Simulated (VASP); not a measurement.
Crystal: GaSb3.

```
Ga Sb
1.0
     4.70000    0.00000    0.00000
     0.00000    4.70000    0.00000
     0.00000    0.00000    4.70000
Ga Sb
1 3
Direct
  0.00000 0.00000 0.00000
  0.00000 0.50000 0.50000
  0.50000 0.00000 0.50000
  0.50000 0.50000 0.00000
```

```yaml
Program: VASP 6.6.1
Task: relaxation of cell and atoms
Functional: LDA
Potentials_or_basis: VASP PAW LDA potentials, release 64 (Ga_d, Sb)
Cutoff: 500 eV
k_mesh: 4 × 4 × 4
Occupations: gaussian, width 0.02 eV
Spin: no spin polarisation
```

At the start: pressure -3.1 GPa; volume 25.96 Å³/atom.

Task: How do energy, volume and symmetry change on relaxing?

Result: Over 3 steps the energy falls by 13.6 meV/atom and the volume is 24.61 Å³/atom (-5.2 %); space group Pm-3m (No. 221, to 0.1 Å) before and after.

The path:
| step | energy change (eV) | largest force (eV/Å) | pressure (GPa) | volume (Å³) |
| --- | --- | --- | --- | --- |
| 1 | 0.0000 | 0.0000 | -3.11 | 103.82 |
| 2 | -0.0459 | 0.0000 | 1.41 | 96.44 |
| 3 | -0.0546 | 0.0000 | -0.01 | 98.45 |

Final structure:
```cif
data_structure
_symmetry_space_group_name_H-M 'P 1'
_symmetry_Int_Tables_number 1
_cell_length_a 4.6174
_cell_length_b 4.6174
_cell_length_c 4.6174
_cell_angle_alpha 90.000
_cell_angle_beta 90.000
_cell_angle_gamma 90.000
_cell_volume 98.45
loop_
_atom_site_label
_atom_site_type_symbol
_atom_site_fract_x
_atom_site_fract_y
_atom_site_fract_z
_atom_site_occupancy
Ga1 Ga 0.00000 0.00000 0.00000 1
Sb1 Sb 0.00000 0.50000 0.50000 1
Sb2 Sb 0.50000 0.00000 0.50000 1
Sb3 Sb 0.50000 0.50000 0.00000 1
```

The LDA cell relaxation behind this (4 atoms in its input) took 23 s on one MPI rank of Intel Xeon 8481C. Launch command: `mpirun -np 1 vasp_std > vasp.out`. The host was shared with other jobs, which can slow a run.
